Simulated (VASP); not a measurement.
# InP (F-43m) in VASP: a series of runs

Runs on InP. Level: r2SCAN. Tasks: single point, relaxation of cell and atoms.

Program: VASP 6.6.1. These are calculated values, not measurements. Logs are shortened: lines on timing, memory, paths and dates and some standing lists are left out, and cuts for length are marked.

### Step 1. The cell of the first run

It takes space group F-43m (No. 216, cubic). The conventional cell has a = 5.907 Å, b = 5.907 Å, c = 5.907 Å, α = 90.00°, β = 90.00°, γ = 90.00°. Within 3.4 Å of In (site symmetry -43m) lie 4 P at 2.56 Å. P (site symmetry -43m) has 4 In at 2.56 Å within 3.4 Å.

### Step 2. Single point, r2SCAN

Input file POSCAR:

```
InP
1.0
    0.0000000000      2.9533646325      2.9533646325
    2.9533646325      0.0000000000      2.9533646325
    2.9533646325      2.9533646325      0.0000000000
In P
1 1
Direct
    0.0000000000      0.0000000000      0.0000000000
    0.2500000000      0.2500000000      0.2500000000
```

Input file INCAR.step1:

```
PREC = Accurate
ENCUT = 550
ISMEAR = 0
SIGMA = 0.01
LREAL = False
LASPH = True
NELM = 120
NBANDS = 16
GGA = PE
ALGO = Normal
EDIFF = 1E-5
LWAVE = True
LCHARG = False
GGA_COMPAT = False
```

Input file INCAR.step2:

```
PREC = Accurate
ENCUT = 550
EDIFF = 1E-6
ISMEAR = 0
SIGMA = 0.01
LREAL = False
LASPH = True
NELM = 120
ALGO = Normal
ISIF = 2
LWAVE = False
LCHARG = True
METAGGA = R2SCAN
LMIXTAU = True
LELF = True
LVHAR = True
NBANDS = 16
ISTART = 1
GGA_COMPAT = False
```

Input file KPOINTS:

```
Automatic mesh
0
Gamma
  8 8 8
```

Potentials or basis: VASP PAW PBE potentials, release 64 (In_d, P).

On the command line:

```
> cat potpaw_PBE.64/In_d/POTCAR potpaw_PBE.64/P/POTCAR > POTCAR
> cp INCAR.step1 INCAR
> mpirun -np 1 vasp_std > vasp.out
> cp INCAR.step2 INCAR
> mpirun -np 1 vasp_std > vasp.out
```

OUTCAR:

```text
PREC = Accurate
   ENCUT = 550
   EDIFF = 1E-6
   ISMEAR = 0
   LREAL = False
   LASPH = True
   NELM = 120
   ISIF = 2
   METAGGA = R2SCAN
   ISTART = 1

 ion  position               nearest neighbor table
   1  0.000  0.000  0.000-   2 2.56   2 2.56   2 2.56   2 2.56
   2  0.250  0.250  0.250-   1 2.56   1 2.56   1 2.56   1 2.56

  LATTYP: Found a face centered cubic cell.
 ALAT       =     5.9067292650

  Lattice vectors:

 A1 = (   0.0000000000,   2.9533646325,   2.9533646325)
 A2 = (   2.9533646325,   0.0000000000,   2.9533646325)
 A3 = (   2.9533646325,   2.9533646325,   0.0000000000)

Analysis of symmetry for initial positions (statically):
=====================================================================
 Subroutine PRICEL returns:
 Original cell was already a primitive cell.

 Routine SETGRP: Setting up the symmetry group for a
 face centered cubic supercell.

 Subroutine GETGRP returns: Found 24 space group operations
 (whereof 24 operations were pure point group operations)
 out of a pool of 48 trial point group operations.

The static configuration has the point symmetry T_d .

Analysis of symmetry for dynamics (positions and initial velocities):
=====================================================================
 Subroutine PRICEL returns:
 Original cell was already a primitive cell.

 Routine SETGRP: Setting up the symmetry group for a
 face centered cubic supercell.

 Subroutine GETGRP returns: Found 24 space group operations
 (whereof 24 operations were pure point group operations)
 out of a pool of 48 trial point group operations.

The dynamic configuration has the point symmetry T_d .

 Subroutine INISYM returns: Found 24 space group operations
 (whereof 24 operations are pure point group operations),
 and found     1 'primitive' translations

----------------------------------------------------------------------------------------

                                     Primitive cell

  volume of cell :      51.5206

  direct lattice vectors                    reciprocal lattice vectors
     0.000000000  2.953364633  2.953364633    -0.169298432  0.169298432  0.169298432
     2.953364633  0.000000000  2.953364633     0.169298432 -0.169298432  0.169298432
     2.953364633  2.953364633  0.000000000     0.169298432  0.169298432 -0.169298432

[... 74 lines left out ...]
   PREC   = accura    normal or accurate (medium, high low for compatibility)
   ISTART =      1    job   : 0-new  1-cont  2-samecut
   ICHARG =      0    charge: 1-file 2-atom 10-const
   ISPIN  =      1    spin polarized calculation?
   LNONCOLLINEAR =      F non collinear calculations
   LSORBIT =      F    spin-orbit coupling
   LASPH  =      T    aspherical Exc in radial PAW
   ENCUT  =  550.0 eV  40.42 Ry    6.36 a.u.   7.99  7.99  7.99*2*pi/ulx,y,z
   NELM   =    120;   NELMIN=  2; NELMDL=  0     # of ELM steps
   EDIFF  = 0.1E-05   stopping-criterion for ELM
   LREAL  =      F    real-space projection
   EDIFFG = 0.1E-04   stopping-criterion for IOM
   NSW    =      0    number of steps for IOM
   IBRION =     -1    ionic relax: 0-MD 1-quasi-New 2-CG
   NFREE  =      0    steps in history (QN), initial steepest desc. (CG)
   ISIF   =      2    stress and relaxation
   ISYM   =      2    0-nonsym 1-usesym 2-fastsym
   POTIM  = 0.5000    time-step for ionic-motion
   TEBEG  =    0.0;   TEEND  =   0.0 temperature during run
   PSTRESS=    0.0 pullay stress
   NELECT =      18.0000    total number of electrons
   NUPDOWN=      -1.0000    fix difference up-down
   EMIN   =  10.00;   EMAX   =-10.00  energy-range for DOS
   EFERMI =   0.00;   METHOD = LEGACY
   ISMEAR =     0;   SIGMA  =   0.01  broadening in eV -4-tet -1-fermi 0-gaus
   EFERMI_NEDOS =   21; number of points for ismear=-14 and -15
   IALGO  =     38    algorithm
   IMIX   =      4    mixing-type and parameters
     AMIX     =   0.40;   BMIX     =  1.00
     AMIX_MAG =   1.60;   BMIX_MAG =  1.00
  volume/ion in A,a.u.               =      25.76       173.84
  Fermi-wavevector in a.u.,A,eV,Ry     =   1.153025  2.178901 18.088481  1.329466
  Thomas-Fermi vector in A             =   2.289672
   LORBIT       =      0    0 simple, 1 ext, 2 COOP (PROOUT), +10 PAW based schemes
   METAGGA = R2SCAN    functional components
   LHFCALC =     F    Hartree Fock is set to
   AEXX    =    0.0000 exact exchange contribution
   IVDW    =     0    specifies the selected vdW correction
   LEPSILON=     F    determine dielectric tensor
   LRPA    =     F    only Hartree local field effects (RPA)
 non-spin polarized calculation
 Gauss-broadening in eV      SIGMA  =   0.01
  energy-cutoff  :      550.00
  volume of cell :       51.52
 maximum number of plane-waves:      1540
   NGX = 15   NGY = 15   NGZ = 15

 number of electron      18.0000009 magnetization

 Free energy of the ion-electron system (eV)
  ---------------------------------------------------
  ext. energy  EPLUGINS =         0.00000000
  ---------------------------------------------------
  free energy    TOTEN  =       -32.29771181 eV

  energy without entropy =      -32.29771181  energy(sigma->0) =      -32.29771181

 E-fermi :   4.8540     XC(G=0):  -9.7725

 val. band max:        4.7585693919   @ k =   0.0000   0.0000   0.0000
 cond. band min:       5.7911434973   @ k =   0.0000   0.0000   0.0000
 fundamental gap:      1.0325741054
 Fermi energy:         4.8540018778

 k-point     1 :       0.0000    0.0000    0.0000
  band No.  band energies     occupation
      1      -9.8538      2.00000
      2      -9.8538      2.00000
      3      -9.8538      2.00000
      4      -9.6870      2.00000
      5      -9.6870      2.00000
      6      -7.0795      2.00000
[... 433 lines left out ...]
      3      -9.7843      2.00000
      4      -9.6926      2.00000
      5      -9.6745      2.00000
      6      -5.0351      2.00000
[... 8 lines left out ...]
     15      15.9839      0.00000
     16      16.6400      0.00000

 [... further k-points ...]
[... 5 lines left out ...]
  --------------------------------------------------------------------------------------
  -------------------------------------------------------------------------------------
  Total       -0.0287252     -0.0287252     -0.0287252      0.0000000      0.0000000      0.0000000
  in kB       -0.8932897     -0.8932897     -0.8932897      0.0000000      0.0000000      0.0000000
  external PRESSURE =      -0.8932897 kB  Pullay stress =       0.0000000 kB

 VOLUME and BASIS-vectors are now :
 -----------------------------------------------------------------------------
  energy-cutoff  :      550.00
  volume of cell :       51.52
      direct lattice vectors                 reciprocal lattice vectors
     0.000000000  2.953364633  2.953364633    -0.169298432  0.169298432  0.169298432
     2.953364633  0.000000000  2.953364633     0.169298432 -0.169298432  0.169298432
     2.953364633  2.953364633  0.000000000     0.169298432  0.169298432 -0.169298432

 POSITION                                       TOTAL-FORCE (eV/Angst)
 -----------------------------------------------------------------------------------
      0.00000      0.00000      0.00000        -0.000000      0.000000     -0.000000
      1.47668      1.47668      1.47668         0.000000     -0.000000      0.000000
 -----------------------------------------------------------------------------------
    total drift:                               -0.000000     -0.000000     -0.000000

  FREE ENERGIE OF THE ION-ELECTRON SYSTEM (eV)
  ---------------------------------------------------
  free  energy   TOTEN  =       -32.2977118121 eV

  energy  without entropy=      -32.2977118121  energy(sigma->0) =      -32.29771181
```

OSZICAR.step1:

```text
N       E                     dE             d eps       ncg     rms          rms(c)
DAV:   1     0.114338454454E+03    0.11434E+03   -0.87334E+03   928   0.130E+03
DAV:   2    -0.104719690187E+01   -0.11539E+03   -0.11047E+03  1016   0.306E+02
DAV:   3    -0.859732557957E+01   -0.75501E+01   -0.75170E+01  1192   0.761E+01
DAV:   4    -0.880166056368E+01   -0.20433E+00   -0.20427E+00  1192   0.135E+01
DAV:   5    -0.881157990651E+01   -0.99193E-02   -0.99191E-02  1400   0.256E+00    0.548E+00
DAV:   6    -0.842471618421E+01    0.38686E+00   -0.62104E-01  1496   0.126E+01    0.329E+00
DAV:   7    -0.839773195369E+01    0.26984E-01   -0.15417E-01  1344   0.305E+00    0.123E+00
DAV:   8    -0.839821821810E+01   -0.48626E-03   -0.14795E-02  1176   0.142E+00    0.299E-01
DAV:   9    -0.839885581006E+01   -0.63759E-03   -0.12887E-03  1184   0.390E-01    0.150E-01
DAV:  10    -0.839900253411E+01   -0.14672E-03   -0.22777E-04  1368   0.188E-01    0.987E-02
DAV:  11    -0.839907957144E+01   -0.77037E-04   -0.11718E-04  1112   0.912E-02    0.435E-02
DAV:  12    -0.839907892929E+01    0.64215E-06   -0.71010E-06   840   0.275E-02
   1 F= -.83990789E+01 E0= -.83990789E+01  d E =-.703855E-15
```

It took 80 s on 1 thread of Intel Xeon 8481C, shared host; peak memory 0.19 GiB.

What came out:

* Free energy: -32.2977 eV
* Pressure: -0.1 GPa
* Band gap on the k mesh: 1.03 eV

Levels at points of the mesh, in eV from the valence-band top:
| k point | band 5 | band 6 | band 7 | band 8 | band 9 | band 10 | band 11 | band 12 | band 13 | band 14 |
| --- | --- | --- | --- | --- | --- | --- | --- | --- | --- | --- |
| (0.00, 0.00, 0.00) | -14.45 | -11.84 | 0.00 | 0.00 | 0.00 | 1.03 | 4.44 | 4.44 | 4.44 | 9.00 |
| (0.50, 0.00, 0.00) | -14.43 | -10.11 | -5.75 | -0.97 | -0.97 | 1.80 | 5.16 | 5.16 | 7.50 | 9.97 |
| (0.50, 0.50, 0.00) | -14.41 | -9.46 | -5.77 | -2.33 | -2.33 | 2.04 | 2.55 | 9.73 | 10.15 | 10.15 |

Caveat: the PAW data sets were made with another functional, which shifts forces and pressure a little; spin-orbit coupling is left out, which moves the levels of the heavy elements.

### Step 3. Relaxation of cell and atoms, r2SCAN

Input file POSCAR:

```
InP
1.0
    0.0000000000      2.9535689307      2.9535689307
    2.9535689307      0.0000000000      2.9535689307
    2.9535689307      2.9535689307      0.0000000000
In P
1 1
Direct
    0.0000000000      0.0000000000      0.0000000000
    0.2500000000      0.2500000000      0.2500000000
```

Input file INCAR.step1:

```
SYSTEM = InP
  ALGO = Normal
  EDIFF = 1E-5
  EDIFFG = -0.005
  ENCUT = 550
  GGA = PE
  GGA_COMPAT = .False.
  IBRION = 2
  ISIF = 3
  ISMEAR = 0
  LASPH = .True.
  LCHARG = .False.
  LREAL = .False.
  LWAVE = .True.
  NELM = 120
  NELMIN = 4
  NSW = 100
  PREC = Accurate
  SIGMA = 0.01
```

Input file INCAR.step2:

```
SYSTEM = InP
  ALGO = Normal
  EDIFF = 1E-7
  EDIFFG = -0.001
  ENCUT = 550
  GGA_COMPAT = .False.
  IBRION = 2
  ISIF = 3
  ISMEAR = 0
  ISTART = 1
  LASPH = .True.
  LCHARG = .False.
  LMIXTAU = .True.
  LREAL = .False.
  LWAVE = .False.
  METAGGA = R2SCAN
  NELM = 120
  NELMIN = 4
  NSW = 80
  PREC = Accurate
  SIGMA = 0.01
```

Input file KPOINTS:

```
k-points
0
Gamma
  8 8 8
  0 0 0
```

Potentials or basis: VASP PAW PBE potentials, release 64 (In_d, P).

On the command line:

```
> cat potpaw_PBE.64/In_d/POTCAR potpaw_PBE.64/P/POTCAR > POTCAR
> cp INCAR.step1 INCAR
> mpirun -np 1 vasp_std > vasp.out
> cp INCAR.step2 INCAR
> mpirun -np 1 vasp_std > vasp.out
```

It took 4.6 min on 1 thread of Intel Xeon 8481C, shared host; peak memory 0.2 GiB.

It converged, with:

```
Free energy                           : -32.2977 eV
Relaxed volume                        : 25.72 Å³/atom
Relaxed cell                          : a = 4.175 Å, b = 4.175 Å, c = 4.175 Å, α = 60.00°, β = 60.00°, γ = 60.00°
Space group after relaxing (to 0.1 Å) : F-43m (No. 216)
Energy gained by relaxing             : 0.0 meV/atom
Ionic steps                           : 3
Pressure after relaxing               : 0.0 GPa
Band gap on the k mesh                : 1.04 eV
```

Final structure:
```
CELL_PARAMETERS angstrom
0.00000 2.95184 2.95184
2.95184 0.00000 2.95184
2.95184 2.95184 0.00000
ATOMIC_POSITIONS crystal
In 0.00000 0.00000 0.00000
P 0.25000 0.25000 0.25000
```

Levels at points of the mesh, in eV from the valence-band top:
```tsv
k point	band 7	band 8	band 9	band 10	band 11	band 12
(0.00, 0.00, 0.00)	0.00	0.00	0.00	1.04	4.44	4.44
(0.50, 0.00, 0.00)	-5.76	-0.98	-0.98	1.81	5.16	5.16
(0.50, 0.50, 0.00)	-5.78	-2.34	-2.34	2.04	2.55	9.74
```

Caveat: the PAW data sets were made with another functional, which shifts forces and pressure a little; spin-orbit coupling is left out, which moves the levels of the heavy elements.

### Step 4. Single point, r2SCAN

This run uses another cell than the first one, of 25.17 Å³/atom.

Input file POSCAR:

```
InP
1.0
    0.0000000000      2.9305000000      2.9305000000
    2.9305000000      0.0000000000      2.9305000000
    2.9305000000      2.9305000000      0.0000000000
In P
1 1
Direct
    0.0000000000      0.0000000000      0.0000000000
    0.2500000000      0.2500000000      0.2500000000
```

Input file INCAR.step1:

```
SYSTEM = InP
  PREC = Accurate
  ENCUT = 550
  ISMEAR = 0
  SIGMA = 0.1
  LREAL = .FALSE.
  LASPH = .TRUE.
  NELM = 120
  NBANDS = 16
  GGA = PE
  ALGO = Normal
  EDIFF = 1E-5
  LWAVE = .TRUE.
  LCHARG = .FALSE.
  GGA_COMPAT = .FALSE.
```

Input file INCAR.step2:

```
SYSTEM = InP
  PREC = Accurate
  ENCUT = 550
  EDIFF = 1E-6
  ISMEAR = 0
  SIGMA = 0.1
  LREAL = .FALSE.
  LASPH = .TRUE.
  NELM = 120
  ALGO = Normal
  ISIF = 2
  LWAVE = .FALSE.
  LCHARG = .FALSE.
  METAGGA = R2SCAN
  LMIXTAU = .TRUE.
  NBANDS = 16
  ISTART = 1
  GGA_COMPAT = .FALSE.
```

Input file KPOINTS:

```
Automatic mesh
0
G
  6 6 6
  0 0 0
```

On the command line:

```
> cat potpaw_PBE.64/In_d/POTCAR potpaw_PBE.64/P/POTCAR > POTCAR
> cp INCAR.step1 INCAR
> mpirun -np 1 vasp_std > vasp.out
> cp INCAR.step2 INCAR
> mpirun -np 1 vasp_std > vasp.out
```

It took 35 s on 1 thread of Intel Xeon 8481C, shared host; peak memory 0.18 GiB.

Results (log left out):

```
Free energy            : -32.2830 eV
Pressure               : 1.6 GPa
Band gap on the k mesh : 1.17 eV
```

Levels at points of the mesh, in eV from the valence-band top:
| k point | band 7 | band 8 | band 9 | band 10 | band 11 | band 12 |
| --- | --- | --- | --- | --- | --- | --- |
| (0.00, 0.00, 0.00) | 0.00 | 0.00 | 0.00 | 1.17 | 4.44 | 4.44 |
| (0.50, 0.00, 0.00) | -5.88 | -1.01 | -1.01 | 1.86 | 5.16 | 5.16 |
| (0.50, 0.50, 0.00) | -5.88 | -2.41 | -2.41 | 2.00 | 2.55 | 9.89 |

Caveat: the PAW data sets were made with another functional, which shifts forces and pressure a little; spin-orbit coupling is left out, which moves the levels of the heavy elements. r2SCAN opens gaps a little over a GGA but as a rule still falls short of measured ones.

### Step 5. The runs side by side

| task | cell | k mesh | smearing | gap on the mesh (eV) | pressure (GPa) |
| --- | --- | --- | --- | --- | --- |
| single point | a = 4.177 Å, angles 60.0°, 2 atoms | 8 × 8 × 8 | gaussian 0.01 eV | 1.03 | -0.1 |
| relaxation of cell and atoms | relaxed from a = 4.177 Å, angles 60.0°, 2 atoms | 8 × 8 × 8 | gaussian 0.01 eV | 1.04 | 0.0 |
| single point | a = 4.144 Å, angles 60.0°, 2 atoms | 6 × 6 × 6 | gaussian 0.1 eV | 1.17 | 1.6 |

Alike in all rows: level r2SCAN; potentials or basis VASP PAW PBE potentials, release 64 (In_d, P); no spin polarisation; cutoff (eV) 550.

Caveats: the PAW data sets were made with another functional, which shifts forces and pressure a little; spin-orbit coupling is left out, which moves the levels of the heavy elements.

Absolute energies hang on the potentials; compare differences alone.
